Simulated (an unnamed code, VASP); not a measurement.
# One calculation of C, two programs

The input INCAR:

```
ALGO = Normal
EDIFF = 1E-7
ENCUT = 520
GGA = PE
ISIF = 2
ISMEAR = 0
LASPH = True
LCHARG = False
LREAL = Auto
LWAVE = False
NBANDS = 43
NELM = 100
PREC = Accurate
SIGMA = 0.05
```

KPOINTS

```
k-points
0
Gamma
  6 6 6
```

POSCAR

```
C
1.0
    3.5715485858      0.0000000000     -3.5715485858
    0.0000000000      3.5715485858     -3.5715485858
    3.5715485858      3.5715485858      0.0000000000
C
15
Direct
    0.2500000000      0.2500000000      0.2500000000
    0.2500000000      0.7500000000      0.7500000000
    0.2500000000      0.7500000000      0.2500000000
    0.7500000000      0.2500000000      0.7500000000
    0.7500000000      0.2500000000      0.2500000000
    0.7500000000      0.7500000000      0.7500000000
    0.7500000000      0.7500000000      0.2500000000
    0.1250000000      0.1250000000      0.1250000000
    0.1250000000      0.1250000000      0.6250000000
    0.1250000000      0.6250000000      0.1250000000
    0.1406250000      0.5781250000      0.6406250000
    0.6250000000      0.1250000000      0.1250000000
    0.6250000000      0.1250000000      0.6250000000
    0.6250000000      0.6250000000      0.1250000000
    0.6250000000      0.6250000000      0.6250000000
```

Input for the unnamed code:

```yaml
crystal:
  lattice:
    - [3.5715485858, 0.0, -3.5715485858]
    - [0.0, 3.5715485858, -3.5715485858]
    - [3.5715485858, 3.5715485858, 0.0]
  atoms:
    - { symbol: C, position: [0.25, 0.25, 0.25] }
    - { symbol: C, position: [0.25, 0.75, 0.75] }
    - { symbol: C, position: [0.25, 0.75, 0.25] }
    - { symbol: C, position: [0.75, 0.25, 0.75] }
    - { symbol: C, position: [0.75, 0.25, 0.25] }
    - { symbol: C, position: [0.75, 0.75, 0.75] }
    - { symbol: C, position: [0.75, 0.75, 0.25] }
    - { symbol: C, position: [0.125, 0.125, 0.125] }
    - { symbol: C, position: [0.125, 0.125, 0.625] }
    - { symbol: C, position: [0.125, 0.625, 0.125] }
    - { symbol: C, position: [0.140625, 0.578125, 0.640625] }
    - { symbol: C, position: [0.625, 0.125, 0.125] }
    - { symbol: C, position: [0.625, 0.125, 0.625] }
    - { symbol: C, position: [0.625, 0.625, 0.125] }
    - { symbol: C, position: [0.625, 0.625, 0.625] }
basis:
  ecutwfc: 420
kpoints:
  mp_grid: { grid: [6, 6, 6] }
hamiltonian:
  xc: pbe
  pseudopotentials: { kind: paw, paw: { folder: soft_1 } }
scf:
  occupations: { method: gaussian, width: 0.05 }
output:
  forces: true
  stress: true
  eigenvalues: true
  write_density: true
  write_potential: true
  elf: true
  volumetric_format: npy
```

Change from the starting cell: C vacancy; atom 11 moved 0.125 of the way to it and +0.000 Å across, host rigid.

Alike in both runs: task single point; functional PBE; k mesh 6 × 6 × 6; occupations gaussian, width 0.05 eV; no spin polarisation.

|  | VASP | unnamed code |
| --- | --- | --- |
| version | VASP 6.6.1 | unnamed code |
| potentials or method | VASP PAW PBE potentials, release 64 (C) | scalar-relativistic, plane waves, PAW |
| plane-wave cutoff (eV) | 520 | 420 |
| valence electrons in the cell | 60 | 60 |

```tsv
	VASP	unnamed code	unnamed code less VASP
gap on the k mesh at the Fermi level (eV)	none	none	-
pressure (GPa)	-7.5	-8.4	-0.88
traceless stress, the component that is largest in VASP (GPa)	3.94	3.95	+0.009
rms of the force components (eV/Å)	1.333	1.339	+0.0062
```

Atom by atom the forces differ by 0.008 eV/Å (rms over components). A gap of «none» marks a metal or a gap that the smearing closes. The functional is the same, so the differences come from potentials, cutoffs and numerics.

Cost of the runs:

|  | unnamed code | VASP |
| --- | --- | --- |
| wall time | 2.5 s | not given |
| run on | 4 threads | 1 core |
| processor | Intel Xeon Platinum 8488C (Sapphire Rapids) | Intel Xeon 8259CL |
| launch command | `dft run input.yaml --threads 4 --pin off --max-ram 8192MiB --backend cpu --events-out ev --progress --plain --runs-dir out` | `mpirun -np 1 vasp_std > vasp.out` |

Each run was timed once on a shared host, so it is rough. A time includes anything else that the run computed. The unnamed code was a development build. These times show the scale of the cost.
